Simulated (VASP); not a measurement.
# Zn16O17 (a cell with a defect) in VASP: single point with PBE

Aim: the single point of Zn16O17 (a cell with a defect) with PBE.

Everything below comes from runs of VASP 6.6.1. Logs are shortened: lines on timing, memory, paths and dates and some standing lists are left out, and cuts for length are marked.

**1. The cell of the first run**

The cell holds a defect, 33 atoms: a = 6.560 Å, b = 6.560 Å, c = 10.588 Å, α = 90.00°, β = 90.00°, γ = 120.00°.

**2. Single point, PBE**

File INCAR:

```
ALGO = Normal
EDIFF = 1E-6
ENCUT = 520
GGA = PE
GGA_COMPAT = F
ISIF = 2
ISMEAR = -1
LASPH = T
LCHARG = F
LREAL = Auto
LWAVE = F
NBANDS = 169
NELM = 120
PREC = Accurate
SIGMA = 0.01
```

File KPOINTS:

```
k-points
0
Gamma
  1 1 1
```

File POSCAR:

```
Zn16O17
1.0
    6.5598299800      0.0000000000      0.0000000000
   -3.2799149900      5.6809794100      0.0000000000
    0.0000000000      0.0000000000     10.5880969600
Zn O
16 17
Direct
    0.3420895470      0.2029827811      0.2612561077
    0.1694872492      0.3370915227      0.0008247941
    0.3303732406      0.1654315096      0.7367523200
    0.1544669098      0.3280629739      0.5013521334
    0.3468345778      0.6750769054      0.2597985276
    0.1689048492      0.8377592412     -0.0205584630
    0.3278959575      0.6645162264      0.7493433456
    0.1545652189      0.8222605053      0.4990853427
    0.8257149168      0.1675175936      0.2503005979
    0.6621236813      0.3350177606     -0.0008220552
    0.8280106655      0.1705880149      0.7525051036
    0.6630855392      0.3323907488      0.4968302633
    0.8195336076      0.6611138202      0.2481981427
    0.6712866462      0.8417136650     -0.0000772566
    0.8239200605      0.6627304428      0.7502683466
    0.6657274510      0.8333496143      0.5059002595
    0.3238349921      0.1605540056      0.4401763620
    0.1546448560      0.3637170373      0.1885357688
    0.3535731110      0.1657221285      0.9166600983
    0.1596215736      0.3318297540      0.6858954000
    0.3320766617      0.6642060687      0.4443161994
    0.1332458759      0.7606441932      0.1734429716
    0.3368148355      0.6656639159      0.9351545455
    0.1560308674      0.8250582623      0.6840185755
    0.8251468350      0.1619307048      0.4370403877
    0.6537547650      0.3291164894      0.1873313030
    0.8389921472      0.1748666785      0.9392660492
    0.6675029153      0.3362281153      0.6803364219
    0.8251557537      0.6654463477      0.4338831631
    0.6608648949      0.8355671896      0.1883196770
    0.8266546816      0.6667542208      0.9356519909
    0.6631631797      0.8365545194      0.6913099708
    0.1328331178      0.0068525156      0.1374773017
```

Potentials or basis: VASP PAW PBE potentials, release 64 (Zn, O).

Run with:

```bash
$ cat potpaw_PBE.64/Zn/POTCAR potpaw_PBE.64/O/POTCAR > POTCAR
$ mpirun -np 1 vasp_gam > vasp.out
```

OUTCAR:

```text
EDIFF = 1E-6
   ENCUT = 520
   GGA = PE
   ISIF = 2
   ISMEAR = -1
   LASPH = T
   LREAL = Auto
   NELM = 120
   PREC = Accurate

 ion  position               nearest neighbor table
   1  0.342  0.203  0.261-  33 1.87  17 1.91  26 1.95  18 2.12
   2  0.169  0.337  0.001-  27 1.99  23 1.99  18 2.00  19 2.21
   3  0.330  0.165  0.737-  19 1.91  20 1.99  28 2.01  24 2.01
   4  0.154  0.328  0.501-  20 1.95  25 1.99  21 2.00  17 2.02
   5  0.347  0.675  0.260-  18 1.94  30 1.94  21 1.96  22 1.98
   6  0.169  0.838  0.979-  19 1.98  23 1.99  31 2.00  33 2.09  22 2.10
   7  0.328  0.665  0.749-  23 1.97  32 2.00  20 2.01  24 2.01
   8  0.155  0.822  0.499-  24 1.96  21 1.99  29 2.00  17 2.02
   9  0.826  0.168  0.250-  25 1.98  18 1.99  30 2.00  26 2.01
  10  0.662  0.335  0.999-  19 1.96  26 1.99  31 2.00  27 2.02
  11  0.828  0.171  0.753-  27 1.98  28 2.00  32 2.01  20 2.01
  12  0.663  0.332  0.497-  28 1.94  25 1.99  29 2.01  17 2.02
  13  0.820  0.661  0.248-  29 1.97  22 1.99  26 1.99  30 2.00  33 2.47
  14  0.671  0.842  1.000-  30 2.00  31 2.00  27 2.00  23 2.02
  15  0.824  0.663  0.750-  31 1.96  28 2.00  32 2.00  24 2.01
  16  0.666  0.833  0.506-  32 1.96  25 2.00  21 2.00  29 2.01
  17  0.324  0.161  0.440-   1 1.91  12 2.02   4 2.02   8 2.02
  18  0.155  0.364  0.189-   5 1.94   9 1.99   2 2.00   1 2.12
  19  0.354  0.166  0.917-   3 1.91  10 1.96   6 1.98   2 2.21
[... 12 lines left out ...]
  32  0.663  0.837  0.691-  16 1.96  15 2.00   7 2.00  11 2.01
  33  0.133  0.007  0.137-  22 1.66   1 1.87   6 2.09  13 2.47

  LATTYP: Found a hexagonal cell.
 ALAT       =     6.5598299800
 C/A-ratio  =     1.6140810040

  Lattice vectors:

 A1 = (   6.5598299800,   0.0000000000,   0.0000000000)
 A2 = (  -3.2799149900,   5.6809794100,   0.0000000000)
 A3 = (   0.0000000000,   0.0000000000,  10.5880969600)

Analysis of symmetry for initial positions (statically):
=====================================================================
 Subroutine PRICEL returns:
 Original cell was already a primitive cell.

 Routine SETGRP: Setting up the symmetry group for a
 hexagonal supercell.

 Subroutine GETGRP returns: Found  1 space group operations
 (whereof  1 operations were pure point group operations)
 out of a pool of 24 trial point group operations.

The static configuration has the point symmetry C_1 .

Analysis of symmetry for dynamics (positions and initial velocities):
=====================================================================
 Subroutine PRICEL returns:
 Original cell was already a primitive cell.

 Routine SETGRP: Setting up the symmetry group for a
 hexagonal supercell.

 Subroutine GETGRP returns: Found  1 space group operations
 (whereof  1 operations were pure point group operations)
 out of a pool of 24 trial point group operations.

The dynamic configuration has the point symmetry C_1 .

 Subroutine INISYM returns: Found  1 space group operations
 (whereof  1 operations are pure point group operations),
 and found     1 'primitive' translations

----------------------------------------------------------------------------------------

                                     Primitive cell

  volume of cell :     394.5788

  direct lattice vectors                    reciprocal lattice vectors
     6.559829980  0.000000000  0.000000000     0.152442975  0.088012993  0.000000000
    -3.279914990  5.680979410  0.000000000     0.000000000  0.176025986  0.000000000
     0.000000000  0.000000000 10.588096960     0.000000000  0.000000000  0.094445678

  length of vectors
     6.559829980  6.559829982 10.588096960     0.176025986  0.176025986  0.094445678

  position of ions in fractional coordinates (direct lattice)
     0.342089547  0.202982781  0.261256108
     0.169487249  0.337091523  0.000824794
     0.330373241  0.165431510  0.736752320
     0.154466910  0.328062974  0.501352133
     0.346834578  0.675076905  0.259798528
     0.168904849  0.837759241  0.979441537
[... 25 lines left out ...]
     0.663163180  0.836554519  0.691309971
     0.132833118  0.006852516  0.137477302

  ion indices of the primitive-cell ions
   primitive index   ion index
                 1           1
                 2           2
                 3           3
                 4           4
                 5           5
                 6           6
[... 25 lines left out ...]
                32          32
                33          33

----------------------------------------------------------------------------------------

 KPOINTS: k-points

Automatic generation of k-mesh.
 Grid dimensions read from file:
 generate k-points for:    1    1    1

 Generating k-lattice:

  Cartesian coordinates                     Fractional coordinates (reciprocal lattice)
     0.152442975  0.088012993  0.000000000     1.000000000  0.000000000  0.000000000
     0.000000000  0.176025986  0.000000000     0.000000000  1.000000000  0.000000000
     0.000000000  0.000000000  0.094445678     0.000000000  0.000000000  1.000000000

  Length of vectors
     0.176025986  0.176025986  0.094445678

  Shift w.r.t. Gamma in fractional coordinates (k-lattice)
     0.000000000  0.000000000  0.000000000

 Subroutine IBZKPT returns following result:
 ===========================================

 Found      1 irreducible k-points:

 Following reciprocal coordinates:
            Coordinates               Weight
  0.000000  0.000000  0.000000      1.000000
   k-points           NKPTS =      1   k-points in BZ     NKDIM =      1   number of bands    NBANDS=    169
   number of dos      NEDOS =    301   number of ions     NIONS =     33
   total plane-waves  NPLWV = 200000
   dimension x,y,z NGX =    50 NGY =   50 NGZ =   80
   dimension x,y,z NGXF=   100 NGYF=  100 NGZF=  160
   ions per type =              16  17
   NGX,Y,Z   is equivalent  to a cutoff of  12.67, 12.67, 12.56 a.u.
   NGXF,Y,Z  is equivalent  to a cutoff of  25.34, 25.34, 25.12 a.u.
 SYSTEM =  unknown system
   PREC   = accura    normal or accurate (medium, high low for compatibility)
   ISTART =      0    job   : 0-new  1-cont  2-samecut
   ICHARG =      2    charge: 1-file 2-atom 10-const
   ISPIN  =      1    spin polarized calculation?
   LNONCOLLINEAR =      F non collinear calculations
   LSORBIT =      F    spin-orbit coupling
   LASPH  =      T    aspherical Exc in radial PAW
   ENCUT  =  520.0 eV  38.22 Ry    6.18 a.u.  12.20 12.20 19.69*2*pi/ulx,y,z
   NELM   =    120;   NELMIN=  2; NELMDL= -5     # of ELM steps
   EDIFF  = 0.1E-05   stopping-criterion for ELM
   LREAL  =      T    real-space projection
   EDIFFG = 0.1E-04   stopping-criterion for IOM
   NSW    =      0    number of steps for IOM
[... 5 lines left out ...]
   TEBEG  =    0.0;   TEEND  =   0.0 temperature during run
   PSTRESS=    0.0 pullay stress
   NELECT =     294.0000    total number of electrons
   NUPDOWN=      -1.0000    fix difference up-down
   EMIN   =  10.00;   EMAX   =-10.00  energy-range for DOS
   EFERMI =   0.00;   METHOD = LEGACY
   ISMEAR =    -1;   SIGMA  =   0.01  broadening in eV -4-tet -1-fermi 0-gaus
   EFERMI_NEDOS =   21; number of points for ismear=-14 and -15
   IALGO  =     38    algorithm
   IMIX   =      4    mixing-type and parameters
     AMIX     =   0.40;   BMIX     =  1.00
     AMIX_MAG =   1.60;   BMIX_MAG =  1.00
  volume/ion in A,a.u.               =      11.96        80.69
  Fermi-wavevector in a.u.,A,eV,Ry     =   1.484155  2.804647 29.969787  2.202717
  Thomas-Fermi vector in A             =   2.597727
   LORBIT       =      0    0 simple, 1 ext, 2 COOP (PROOUT), +10 PAW based schemes
   GGA     = PE    functional components
   LHFCALC =     F    Hartree Fock is set to
   AEXX    =    0.0000 exact exchange contribution
   IVDW    =     0    specifies the selected vdW correction
   LEPSILON=     F    determine dielectric tensor
   LRPA    =     F    only Hartree local field effects (RPA)
 non-spin polarized calculation
  energy-cutoff  :      520.00
  volume of cell :      394.58
 maximum number of plane-waves:      5306
 NGX is ok and might be reduce to    50
   NGX = 25   NGY = 25   NGZ = 39

 number of electron     294.0000041 magnetization

 Free energy of the ion-electron system (eV)
  ---------------------------------------------------
  ext. energy  EPLUGINS =         0.00000000
  ---------------------------------------------------
  free energy    TOTEN  =      -140.22611484 eV

  energy without entropy =     -140.22611484  energy(sigma->0) =     -140.22611484

 E-fermi :   1.5387     XC(G=0): -10.8004

 val. band max:        1.2706102553   @ k =   0.0000   0.0000   0.0000
 cond. band min:       2.0075916451   @ k =   0.0000   0.0000   0.0000
 fundamental gap:      0.7369813899
 Fermi energy:         1.5386844601

 k-point     1 :       0.0000    0.0000    0.0000
  band No.  band energies     occupation
      1     -18.6958      2.00000
      2     -16.6242      2.00000
      3     -16.2733      2.00000
      4     -16.2544      2.00000
      5     -16.1239      2.00000
      6     -16.0610      2.00000
[... 151 lines left out ...]
    158       6.9121      0.00000
    159       7.0659      0.00000
 [bands above 159 left out]

------------------------ aborting loop because EDIFF is reached ----------------------------------------

  FORCE on cell =-STRESS in cart. coord.  units (eV):
  Direction    XX          YY          ZZ          XY          YZ          ZX
  --------------------------------------------------------------------------------------
  -------------------------------------------------------------------------------------
  Total       13.4537839     14.9765894      8.4596117      3.3736388      0.8757298     -0.5276250
  in kB       54.6287574     60.8120714     34.3500444     13.6985771      3.5558793     -2.1424083
  external PRESSURE =      49.9302911 kB  Pullay stress =       0.0000000 kB

 VOLUME and BASIS-vectors are now :
 -----------------------------------------------------------------------------
  energy-cutoff  :      520.00
  volume of cell :      394.58
      direct lattice vectors                 reciprocal lattice vectors
     6.559829980  0.000000000  0.000000000     0.152442975  0.088012993  0.000000000
    -3.279914990  5.680979410  0.000000000     0.000000000  0.176025986  0.000000000
     0.000000000  0.000000000 10.588096960     0.000000000  0.000000000  0.094445678

 POSITION                                       TOTAL-FORCE (eV/Angst)
 -----------------------------------------------------------------------------------
      1.57828      1.15314      2.76620         0.009001      0.476048      0.245191
      0.00618      1.91501      0.00873         0.378740     -0.259713     -0.161674
      1.62459      0.93981      7.80080         0.027678      0.025578     -0.012412
     -0.06274      1.86372      5.30836        -0.039324      0.040767      0.022426
      0.06098      3.83510      2.75077        -0.078586      0.068188     -0.026745
     -1.63979      4.75929     10.37042         0.050862     -0.067604     -0.339088
[... 25 lines left out ...]
      1.60641      4.75245      7.31966         0.015700      0.010791     -0.048805
      0.84889      0.03893      1.45562        -0.038356     -0.844548      0.794118
 -----------------------------------------------------------------------------------
    total drift:                                0.005765     -0.002658      0.001666

  FREE ENERGIE OF THE ION-ELECTRON SYSTEM (eV)
  ---------------------------------------------------
  free  energy   TOTEN  =      -140.2261148375 eV

  energy  without entropy=     -140.2261148375  energy(sigma->0) =     -140.22611484
```

It took 4.6 min on 1 thread of Intel Xeon 8481C, shared host; peak memory 0.44 GiB.

Results:

| Property | Result |
| --- | --- |
| Free energy | -140.2261 eV |
| Pressure | 5.0 GPa |
| Largest force | 1.160 eV/Å |
| Band gap on the k mesh | 0.74 eV |

Forces in eV/Å, atoms in the order of the input:
```
Zn   0.009  0.476  0.245
Zn   0.379 -0.260 -0.162
Zn   0.028  0.026 -0.012
Zn  -0.039  0.041  0.022
Zn  -0.079  0.068 -0.027
Zn   0.051 -0.068 -0.339
Zn   0.037 -0.027 -0.045
Zn  -0.006  0.032  0.024
Zn   0.095  0.048 -0.094
Zn   0.064 -0.018 -0.023
Zn   0.026 -0.006  0.021
Zn   0.069  0.022  0.017
Zn  -0.113  0.013  0.012
Zn   0.013 -0.053  0.007
Zn  -0.010 -0.002 -0.030
Zn  -0.009  0.028 -0.050
O   -0.003  0.057  0.148
O    0.000  0.136 -0.339
O   -0.588  0.419  0.216
O   -0.020  0.020  0.000
O   -0.037  0.033 -0.034
O   -0.084 -0.177 -0.216
O    0.076 -0.003 -0.056
O    0.022  0.037  0.058
O    0.029  0.014 -0.086
O    0.024  0.024 -0.024
O    0.056 -0.053  0.032
O    0.047 -0.006  0.023
O    0.012  0.021  0.001
O   -0.046  0.007 -0.007
O    0.019 -0.016 -0.028
O    0.016  0.011 -0.049
O   -0.038 -0.845  0.794
```

Stress tensor (GPa, compression positive):
```
 5.46  1.37 -0.21
 1.37  6.08  0.36
-0.21  0.36  3.44
```

Caveat: the k points lie up to 1.11 Å⁻¹ apart, too coarse for converged energies, forces and pressures.
